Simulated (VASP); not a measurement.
A run of VASP 6.6.1 is set up as follows.

INCAR

```
ALGO     = Normal         # electronic algorithm
EDIFF    = 1E-6           # SCF threshold, eV
ENCUT    = 600            # plane-wave cutoff, eV
GGA      = PE             # functional
GGA_COMPAT= F            
ISIF     = 2              # what is computed and relaxed
ISMEAR   = -1             # smearing method
LASPH    = T              # aspherical terms in the spheres
LCHARG   = F              # write CHGCAR
LREAL    = F              # projectors in reciprocal space
LWAVE    = F              # write WAVECAR
NBANDS   = 21             # bands
NELM     = 120            # most SCF steps
PREC     = Accurate       # precision mode
SIGMA    = 0.02           # smearing width, eV
```

The input KPOINTS:

```
k-points
0
Gamma
  4 4 4
```

POSCAR

```
Al3SbN2
1.0
    3.0910320490      0.0000000000      0.0000000000
   -1.5455160245      2.6769122783      0.0000000000
    0.0000000000      0.0000000000     11.4848391573
N Sb Al
2 1 3
Direct
    0.0000000000      0.0000000000      0.0607721639
    0.3333333333      0.6666666667      0.2785413877
    0.6666666667      0.3333333333      0.5716357994
    0.3333333333      0.6666666667      0.1125479326
    0.6666666667      0.3333333333      0.3328370115
    0.0000000000      0.0000000000      0.8936657050
```

Potentials or basis: VASP PAW PBE potentials, release 64 (N, Sb, Al).

Command:

```bash
$ cat potpaw_PBE.64/N/POTCAR potpaw_PBE.64/Sb/POTCAR potpaw_PBE.64/Al/POTCAR > POTCAR
$ mpirun -np 1 vasp_std > vasp.out
```

(1) Estimate the pressure.

(2) What does it give for the largest force?

(3) Estimate the band gap on the k mesh.

Results:

(1) 1.4 GPa.

(2) 0.306 eV/Å.

(3) zero (bands 12 and 13 overlap by 2.70 eV).

Caveat: the k points lie up to 0.59 Å⁻¹ apart, too coarse for converged energies and pressures of a metal; spin-orbit coupling is left out, which moves the levels of the heavy elements.

The PBE single point behind this (6 atoms in its input) needed 39 s (wall time) on one MPI rank of Intel Xeon 8481C. The host was shared with other jobs.
